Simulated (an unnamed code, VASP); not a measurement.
## Cd2Cu2O in VASP and in the unnamed code

```
CELL_PARAMETERS angstrom
2.35898 1.36196 4.08745
-2.35898 1.36196 4.08745
0.00000 -2.72392 4.08745
ATOMIC_POSITIONS crystal
Cd 0.31810 0.31810 0.31810
Cd 0.68190 0.68190 0.68190
Cu 0.90004 0.90004 0.90004
Cu 0.09996 0.09996 0.09996
O 0.50000 0.50000 0.50000
```

Alike in both runs: functional PBE; k mesh 4 × 4 × 4; occupations gaussian, width 0.2 eV; collinear spin.

The unnamed code relaxed the structure, and its values are those at the end. VASP's run is a single point on that final structure, the one shown.

|  | VASP | unnamed code |
| --- | --- | --- |
| version | VASP 6.6.1 | unnamed code |
| potentials or method | VASP PAW PBE potentials, release 64 (Cd, Cu, O) | scalar-relativistic, plane waves, PAW |
| plane-wave cutoff (eV) | 520 | 420 |
| valence electrons in the cell | 52 | 84 |

```tsv
	VASP	unnamed code	unnamed code less VASP
gap on the k mesh at the Fermi level (eV)	none	none	-
pressure (GPa)	0.3	-0.4	-0.68
rms of the force components (eV/Å)	0.029	0.012	-0.0162
net moment per atom (μB)	0.00	0.00	-0.001
```

A gap of «none» marks a metal or a gap that the smearing closes. With one functional, cell and mesh, what is left measures potentials, basis and numerics. VASP's potentials hold 52 valence electrons a cell and the unnamed code's 84, so a difference there can come from the potentials and not from the codes. The unnamed code's warnings: seeded moment not kept.

The k mesh is coarse, so the values compare programs but aren't converged.

Cost of the runs:

|  | VASP | unnamed code |
| --- | --- | --- |
| wall time | not given | 85 s |
| run on | 1 core | 1 thread |
| processor | Intel Xeon 6975P-C (Granite Rapids) | Arm Neoverse V2 |
| launch command | `mpirun -np 1 vasp_std > vasp.out` | `dft run input.yaml --threads 1 --pin off --max-ram 2560MiB --backend cpu --events-out ev --progress --plain --runs-dir out` |

Each time is that of a single run on a shared host, so it is rough. The unnamed code's time covers its whole relaxation, of 6 steps. The unnamed code was a development build.
